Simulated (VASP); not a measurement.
# Ho2O (P6_3/mmc) in VASP: notebook, part 2 of 2

VASP 6.6.1.

### Step 3. Single point, PBE

This run uses another cell than the first one, of 22.51 Å³/atom.

INCAR

```
SYSTEM = Ho2O
  PREC = Accurate
  ENCUT = 600
  EDIFF = 1E-6
  ISMEAR = 0
  SIGMA = 0.1
  LREAL = .FALSE.
  LASPH = .TRUE.
  NELM = 200
  ALGO = Normal
  ISIF = 2
  LWAVE = .FALSE.
  LCHARG = .FALSE.
  GGA = PE
  NBANDS = 33
  GGA_COMPAT = .FALSE.
  LMAXMIX = 6
```

KPOINTS

```
regular mesh
0
G
  12 12 4
  0 0 0
```

POSCAR

```
Ho2O
1.0
    3.7445508761      0.0000000000      0.0000000000
   -1.8722754381      3.2428761844      0.0000000000
    0.0000000000      0.0000000000     11.1234751961
Ho O
4 2
Direct
    0.6666666667      0.3333333333      0.2500000000
    0.3333333333      0.6666666667      0.7500000000
    0.0000000000      0.0000000000      0.0000000000
    0.0000000000      0.0000000000      0.5000000000
    0.0000000000      0.0000000000      0.2500000000
    0.0000000000      0.0000000000      0.7500000000
```

Potentials or basis: VASP PAW PBE potentials, release 64 (Ho_3, O), 4f in core.

Run with:

```bash
cat potpaw_PBE.64/Ho_3/POTCAR potpaw_PBE.64/O/POTCAR > POTCAR
mpirun -np 1 vasp_std > vasp.out
```

OUTCAR:

```text
SYSTEM = Ho2O
   PREC = Accurate
   ENCUT = 600
   EDIFF = 1E-6
   ISMEAR = 0
   LREAL = .FALSE.
   LASPH = .TRUE.
   NELM = 200
   ISIF = 2
   GGA = PE

 ion  position               nearest neighbor table
   1  0.667  0.333  0.250-   5 2.16   5 2.16   5 2.16   3 3.52   4 3.52   4 3.52   3 3.52   4 3.52
                             3 3.52
   2  0.333  0.667  0.750-   6 2.16   6 2.16   6 2.16   3 3.52   4 3.52   4 3.52   3 3.52   4 3.52
                             3 3.52
   3  0.000  0.000  0.000-   5 2.78   6 2.78   1 3.52   2 3.52   2 3.52   1 3.52   1 3.52   2 3.52

   4  0.000  0.000  0.500-   5 2.78   6 2.78   1 3.52   2 3.52   2 3.52   1 3.52   1 3.52   2 3.52

   5  0.000  0.000  0.250-   1 2.16   1 2.16   1 2.16   4 2.78   3 2.78
   6  0.000  0.000  0.750-   2 2.16   2 2.16   2 2.16   4 2.78   3 2.78

  LATTYP: Found a hexagonal cell.
 ALAT       =     3.7445508761
 C/A-ratio  =     2.9705765963

  Lattice vectors:

 A1 = (   3.7445508761,   0.0000000000,   0.0000000000)
 A2 = (  -1.8722754381,   3.2428761844,   0.0000000000)
 A3 = (   0.0000000000,   0.0000000000,  11.1234751961)

Analysis of symmetry for initial positions (statically):
=====================================================================
 Subroutine PRICEL returns:
 Original cell was already a primitive cell.

 Routine SETGRP: Setting up the symmetry group for a
 hexagonal supercell.

 Subroutine GETGRP returns: Found 24 space group operations
 (whereof 12 operations were pure point group operations)
 out of a pool of 24 trial point group operations.

The static configuration has the point symmetry D_3d.
 The point group associated with its full space group is D_6h.

Analysis of symmetry for dynamics (positions and initial velocities):
=====================================================================
 Subroutine PRICEL returns:
 Original cell was already a primitive cell.

 Routine SETGRP: Setting up the symmetry group for a
[... 137 lines left out ...]
  Fermi-wavevector in a.u.,A,eV,Ry     =   1.159574  2.191277 18.294547  1.344611
  Thomas-Fermi vector in A             =   2.296165
   LORBIT       =      0    0 simple, 1 ext, 2 COOP (PROOUT), +10 PAW based schemes
   GGA     = PE    functional components
   LHFCALC =     F    Hartree Fock is set to
   AEXX    =    0.0000 exact exchange contribution
   IVDW    =     0    specifies the selected vdW correction
   LEPSILON=     F    determine dielectric tensor
   LRPA    =     F    only Hartree local field effects (RPA)
 non-spin polarized calculation
 Gauss-broadening in eV      SIGMA  =   0.10
  energy-cutoff  :      600.00
  volume of cell :      135.07
 maximum number of plane-waves:      4551
 NGX is ok and might be reduce to    30
   NGX = 15   NGY = 15   NGZ = 45

 number of electron      48.0000000 magnetization

 Free energy of the ion-electron system (eV)
  ---------------------------------------------------
  ext. energy  EPLUGINS =         0.00000000
  ---------------------------------------------------
  free energy    TOTEN  =       -39.03821026 eV

  energy without entropy =      -39.01316451  energy(sigma->0) =      -39.02568738

 E-fermi :   3.4916     XC(G=0): -10.0448

 val. band max:        3.4759344559   @ k =   0.3333   0.1667   0.5000
 cond. band min:       3.4925356834   @ k =   0.3333  -0.0000   0.2500
 fundamental gap:      0.0166012275
 Fermi energy:         3.4916207411

 k-point     1 :       0.0000    0.0000    0.0000
  band No.  band energies     occupation
      1     -21.0792      2.00000
      2     -21.0049      2.00000
      3     -20.6868      2.00000
      4     -20.6868      2.00000
      5     -20.6805      2.00000
      6     -20.6805      2.00000
[... 853 lines left out ...]
     32       6.9169      0.00000
     33       7.3494      0.00000

 [... further k-points ...]

------------------------ aborting loop because EDIFF is reached ----------------------------------------

  FORCE on cell =-STRESS in cart. coord.  units (eV):
  Direction    XX          YY          ZZ          XY          YZ          ZX
  --------------------------------------------------------------------------------------
  -------------------------------------------------------------------------------------
  Total        1.1168286      1.1168286      0.0699684     -0.0000000      0.0000000      0.0000000
  in kB       13.2472742     13.2472742      0.8299309     -0.0000000      0.0000000      0.0000000
  external PRESSURE =       9.1081598 kB  Pullay stress =       0.0000000 kB

 VOLUME and BASIS-vectors are now :
 -----------------------------------------------------------------------------
  energy-cutoff  :      600.00
  volume of cell :      135.07
      direct lattice vectors                 reciprocal lattice vectors
     3.744550876  0.000000000  0.000000000     0.267054724  0.154184117  0.000000000
    -1.872275438  3.242876184  0.000000000     0.000000000  0.308368233  0.000000000
     0.000000000  0.000000000 11.123475196     0.000000000  0.000000000  0.089899962

 POSITION                                       TOTAL-FORCE (eV/Angst)
 -----------------------------------------------------------------------------------
      1.87228      1.08096      2.78087         0.000000      0.000000     -0.000000
     -0.00000      2.16192      8.34261        -0.000000     -0.000000     -0.000000
      0.00000      0.00000      0.00000         0.000000      0.000000     -0.000000
      0.00000      0.00000      5.56174         0.000000      0.000000     -0.000000
      0.00000      0.00000      2.78087        -0.000000     -0.000000      0.000000
      0.00000      0.00000      8.34261         0.000000      0.000000      0.000000
 -----------------------------------------------------------------------------------
    total drift:                                0.000000     -0.000000      0.000000

  FREE ENERGIE OF THE ION-ELECTRON SYSTEM (eV)
  ---------------------------------------------------
  free  energy   TOTEN  =       -39.0382102551 eV

  energy  without entropy=      -39.0131645050  energy(sigma->0) =      -39.02568738
```

stdout:

```text
POSCAR found type information on POSCAR HoO
 POSCAR found :  2 types and       6 ions
 scaLAPACK will be used
 LDA part: xc-table for (Slater+PW92), standard interpolation
 POSCAR, INCAR and KPOINTS ok, starting setup
 FFT: planning ... GRIDC
 FFT: planning ... GRID_SOFT
 FFT: planning ... GRID
 WAVECAR not read
 entering main loop
```

Wall time 3.7 min (1 thread of Intel Xeon 6975P-C (Granite Rapids), shared host); peak memory 0.41 GiB.

What came out:

- Free energy: -39.0382 eV
- Pressure: 0.9 GPa
- Band gap on the k mesh: zero (bands 24 and 25 overlap by 1.52 eV)

Caveat: spin-orbit coupling is left out, which moves the levels of the heavy elements; the 4f electrons are frozen in the core, so they carry no moment and show no levels; the run has no spin polarisation. Spin polarisation is off, so any magnetic state and its effect on volume and gap are missing.
